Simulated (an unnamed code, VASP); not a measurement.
Two plane-wave programs on Rh

```
CELL_PARAMETERS angstrom
0.00000 1.89998 1.89998
1.89998 0.00000 1.89998
1.89998 1.89998 0.00000
ATOMIC_POSITIONS crystal
Rh 0.00000 0.00000 0.00000
```

Alike in both runs: functional r2SCAN; k mesh 24 × 24 × 24; occupations fermi-dirac, width 0.05 eV; no spin polarisation.

The unnamed code relaxed the structure, and its values are those at the end. VASP's run is a single point on that final structure, the one shown.

|  | VASP | unnamed code |
| --- | --- | --- |
| version | VASP 6.6.1 | unnamed code |
| potentials or method | VASP PAW PBE potentials, release 64 (Rh_sv_GW) | PAW with the unnamed code's default frozen-core files, scalar-relativistic |
| plane-wave cutoff (eV) | 680 | 500 |
| valence electrons in the cell | 17 | 17 |

|  | VASP | unnamed code | unnamed code less VASP |
| --- | --- | --- | --- |
| pressure (GPa) | 0.1 | 0.0 | -0.06 |

VASP's potentials were made for PBE, not for r2SCAN.

Time and hardware:

- unnamed code: 27 s of wall time on 1 thread of an Arm Neoverse V2, started by `dft run input.yaml --threads 1 --pin off --max-ram 3072MiB --backend cpu --events-out ev --progress --plain --runs-dir out`.

Each run was timed once on a host shared with other jobs, which can slow it. The unnamed code's time covers its whole relaxation, of 4 steps. The unnamed code was a development build.
